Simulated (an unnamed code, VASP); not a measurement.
## SnO: VASP beside the unnamed code

File INCAR:

```
ALGO     = Normal         # electronic algorithm
EDIFF    = 1E-6           # SCF threshold, eV
ENCUT    = 520            # plane-wave cutoff, eV
GGA      = PE             # functional
ISIF     = 2              # what is computed and relaxed
ISMEAR   = 0              # smearing method
IVDW     = 12             # dispersion correction
LASPH    = T              # aspherical terms in the spheres
LCHARG   = F              # write CHGCAR
LREAL    = F              # projectors in reciprocal space
LWAVE    = F              # write WAVECAR
NBANDS   = 28             # bands
NELM     = 60             # most SCF steps
PREC     = Accurate       # precision mode
SIGMA    = 0.05           # smearing width, eV
```

File KPOINTS:

```
k-points
0
Gamma
  8 6 8
```

Contents of POSCAR:

```
SnO
1.0
    3.7165417412      0.0000000000      0.0000000000
    0.0000000000      6.3532447776      0.0000000000
    0.0000000000      0.0000000000      3.9070816200
Sn O
2 2
Direct
    0.0000000000      0.2344934793      0.5273389918
    0.5000000000      0.7655065207      0.0273389918
    0.0000000000      0.8833967007      0.7226620082
    0.5000000000      0.1166032993      0.2226620082
```

Input for the unnamed code:

```yaml
crystal:
  lattice:
    - [3.7165417412, 0.0, 0.0]
    - [0.0, 6.3532447776, 0.0]
    - [0.0, 0.0, 3.90708162]
  atoms:
    - { symbol: Sn, position: [0.0, 0.2344934793, 0.5273389918] }
    - { symbol: Sn, position: [0.5, 0.7655065207, 0.0273389918] }
    - { symbol: O, position: [0.0, 0.8833967007, 0.7226620082] }
    - { symbol: O, position: [0.5, 0.1166032993, 0.2226620082] }
basis:
  ecutwfc: 520.0
kpoints:
  mp_grid: { grid: [8, 6, 8] }
hamiltonian:
  xc: pbe
  pseudopotentials: { kind: paw, paw: { folder: soft_1 } }
  dispersion: d3bj
scf:
  occupations: { method: gaussian, width: 0.05 }
output:
  forces: true
  stress: true
  eigenvalues: true
```

Change from the starting cell: engineering shear strain xy +0.0000, equal normal strain along x and y +0.1100.

Alike in both runs: task single point; functional PBE; dispersion D3(BJ); k mesh 8 × 6 × 8; occupations gaussian, width 0.05 eV; no spin polarisation.

|  | VASP | unnamed code |
| --- | --- | --- |
| version | VASP 6.6.1 | unnamed code |
| potentials or method | VASP PAW PBE potentials, release 64 (Sn_d, O) | scalar-relativistic, plane waves, PAW |
| plane-wave cutoff (eV) | 520 | 520 |
| valence electrons in the cell | 40 | 40 |

The unnamed code gave:

```
gap on the k mesh at the Fermi level (eV)                     : 1.39
least direct gap on the mesh (eV)                             : 2.04
pressure (GPa)                                                : -9.6
traceless stress, the component that is largest in VASP (GPa) : 3.96
rms of the force components (eV/Å)                            : 0.866
```

Question: Estimate VASP's values.

Answer: gap on the k mesh at the Fermi level (eV): 1.39; least direct gap on the mesh (eV): 2.04; pressure (GPa): -9.5; traceless stress, the component that is largest in VASP (GPa): 3.89; rms of the force components (eV/Å): 0.848.

Atom by atom the forces differ by 0.019 eV/Å (rms over components). The unnamed code's warnings: dispersion switch in reach.

Cost of the runs:

- unnamed code: 55 s of wall time on 1 thread of an Arm Neoverse N1, started by `dft run input.yaml --threads 1 --pin off --max-ram 2048MiB --backend cpu --events-out ev --progress --plain --runs-dir out`.

Each run was timed once on a shared host, so it is rough. A run may also have computed things that aren't shown. The unnamed code was a development build.
